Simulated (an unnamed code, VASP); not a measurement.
**LaP: VASP beside the unnamed code**

File INCAR:

```
PREC = Accurate
ENCUT = 520
EDIFF = 1E-8
ISMEAR = -1
SIGMA = 0.03
LREAL = False
LASPH = True
NELM = 60
ALGO = Normal
ISIF = 2
LWAVE = False
LCHARG = False
LEFG = True
NBANDS = 15
```

The input KPOINTS:

```
regular mesh
0
Gamma
  10 10 10
```

File POSCAR:

```
LaP
1.0
   -0.0301250000      2.9974375000      2.9974375000
    2.9974375000     -0.0301250000      2.9974375000
    2.9974375000      2.9974375000     -0.0301250000
La P
1 1
Direct
    0.0000000000      0.0000000000      0.0000000000
    0.5000000000      0.5000000000      0.5000000000
```

Input for the unnamed code:

```yaml
crystal:
  lattice:
    - [-0.030125, 2.9974375, 2.9974375]
    - [2.9974375, -0.030125, 2.9974375]
    - [2.9974375, 2.9974375, -0.030125]
  atoms:
    - { symbol: La, position: [0.0, 0.0, 0.0] }
    - { symbol: P, position: [0.5, 0.5, 0.5] }
kpoints:
  mp_grid: { grid: [10, 10, 10] }
scf:
  occupations: { method: fermi_dirac, width: 0.03 }
hamiltonian:
  xc: lda
  pseudopotentials: { kind: all_electron, datasets: crystal }
output:
  forces: true
  stress: true
  eigenvalues: true
  efg: { contact_densities: true }
```

Change from the starting cell: equal xy, yz and zx shear strains of -1 %, crystal datasets.

Alike in both runs: task electric field gradients; functional LDA; k mesh 10 × 10 × 10; occupations fermi-dirac, width 0.03 eV; no spin polarisation.

|  | VASP | unnamed code |
| --- | --- | --- |
| version | VASP 6.6.1 | unnamed code |
| potentials or method | VASP PAW LDA potentials, release 64 (La, P), cutoff 520 eV | all-electron PAW with datasets made for the crystal, scalar-relativistic |

```csv
,VASP,unnamed code,unnamed code less VASP
pressure (GPa),-3.3,-3.2,+0.05
"traceless stress, the component that is largest in VASP (GPa)",0.33,0.33,+0.001
size of Vzz on the site where it differs most (V/Å²),0.2,0.1,-0.06
```

LDA's correlation is that of Perdew and Zunger in VASP and of Perdew and Wang (1992) in the unnamed code. The unnamed code ran all-electron here, and VASP with PAW potentials.

Spin-orbit coupling is off throughout.

Cost of the runs:

|  | VASP | unnamed code |
| --- | --- | --- |
| wall time | not given | 13 s |
| run on | 1 core | 1 thread |
| processor | Intel Xeon Platinum 8375C (Ice Lake) | Arm Neoverse V2 |
| launch command | `mpirun -np 1 vasp_std > vasp.out` | `dft run input.yaml --threads 1 --pin off --max-ram 3072MiB --backend cpu --events-out ev --progress --plain --runs-dir out` |

Each time is that of a single run on a host shared with other jobs, which can slow it. A run may also have computed things that aren't shown. The unnamed code was a development build. These times show the scale of the cost.
